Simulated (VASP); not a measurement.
Crystal: P.

```
P
1.0
     5.73822    0.00000    0.00000
     0.00000    5.73822    0.00000
     0.00000    0.00000    4.41430
P
8
Cartesian
  3.7711 5.4625 0.0000
  1.9671 0.2757 0.0000
  0.2757 3.7711 2.2072
  5.4625 1.9671 2.2072
  1.9671 5.4625 2.2072
  3.7711 0.2757 2.2072
  5.4625 3.7711 0.0000
  0.2757 1.9671 0.0000
```

The cell was generated, and may not be a known phase.

- Program: VASP 6.6.1
- Task: relaxation of cell and atoms
- Functional: PBE
- Potentials or basis: VASP PAW PBE potentials, release 64 (P)
- Cutoff: 600 eV
- k mesh: 4 × 4 × 4
- Occupations: gaussian, width 0.1 eV
- Spin: no spin polarisation

At the start: pressure 25.6 GPa; volume 18.17 Å³/atom.

Q: How do energy, volume and symmetry change on relaxing?

A: Over 40 steps the energy falls by 674.9 meV/atom and the volume is 19.72 Å³/atom (+8.5 %); space group P4_2/mcm (No. 132, to 0.1 Å) before, P4/mmm (No. 123, to 0.1 Å).

Step by step:
```
step  energy change (eV)  largest force (eV/Å)  pressure (GPa)  volume (Å³)
   1              0.0000                6.0571           25.60       145.35
   2             -2.3191                0.5365           -6.79       215.36
   3             -2.5267                0.5232           -6.89       207.95
   4             -2.7497                0.5300           -6.80       200.93
   5             -3.6914                0.6823           -2.18       171.64
   6             -3.6091                0.9521            1.63       163.37
   7             -3.7038                0.7010           -1.46       169.69
   8             -3.7043                0.7092           -1.24       169.14
   9             -3.9465                0.6411           -0.84       166.37
  10             -3.8692                0.7806            3.99       157.92
  11             -4.1225                0.6218           -0.05       163.33
  12             -4.1397                0.6717            0.80       161.68
  13             -4.2354                0.2778            0.84       161.20
  14             -4.2388                0.2253            0.92       161.11
  15             -4.3026                0.1606           -0.53       162.96
  16             -4.3026                0.1584           -0.52       162.95
  17             -4.3162                0.2218           -0.33       162.03
  18             -4.3915                0.4051            0.29       159.27
  19             -4.5365                0.7186            2.22       153.76
  20             -4.6442                1.1699            7.90       142.77
  21             -4.6557                1.1816            6.21       145.65
  22             -4.6561                1.1839            7.09       144.10
  23             -4.6568                1.1827            7.11       144.06
  24             -4.6589                1.1793            7.17       143.94
  25             -4.6626                1.1718            7.31       143.70
  26             -4.6680                1.1550            7.58       143.21
  27             -4.6726                1.1200            8.20       142.23
  28             -4.6809                1.1125            8.14       142.30
  29             -4.7055                1.0889            7.95       142.51
  30             -4.7532                1.0426            7.58       142.94
  31             -4.8422                0.9530            6.88       143.80
  32             -4.9954                0.7808            5.66       145.53
  33             -5.2065                0.4613            3.41       149.01
  34             -5.2699                0.1220            0.12       156.13
  35             -5.2999                0.0965            1.23       153.49
  36             -5.3412                0.0819            1.07       154.05
  37             -5.3944                0.0581            0.59       155.69
  38             -5.3946                0.0558            0.57       155.79
  39             -5.3965                0.0494            0.40       156.27
  40             -5.3989                0.0341           -0.08       157.72
```

Final structure:
```xyz
8
Lattice="5.7315 0.0000 0.0000 0.0000 5.7315 0.0000 0.0000 0.0000 4.8014" Properties=species:S:1:pos:R:3 pbc="T T T"
P     4.0105    5.7284    4.8014
P     1.7210    0.0031    0.0000
P     0.0031    4.0105    2.4007
P     5.7284    1.7210    2.4007
P     1.7210    5.7284    2.4007
P     4.0105    0.0031    2.4007
P     5.7284    4.0105    4.8014
P     0.0031    1.7210    0.0000
```

Time and hardware: the PBE cell relaxation behind this (8 atoms in its input) took 20 min of wall time on one MPI rank of Intel Xeon Platinum 8488C (Sapphire Rapids). The command was `mpirun -np 1 vasp_std > vasp.out`. The host was shared with other jobs, which can slow a run.
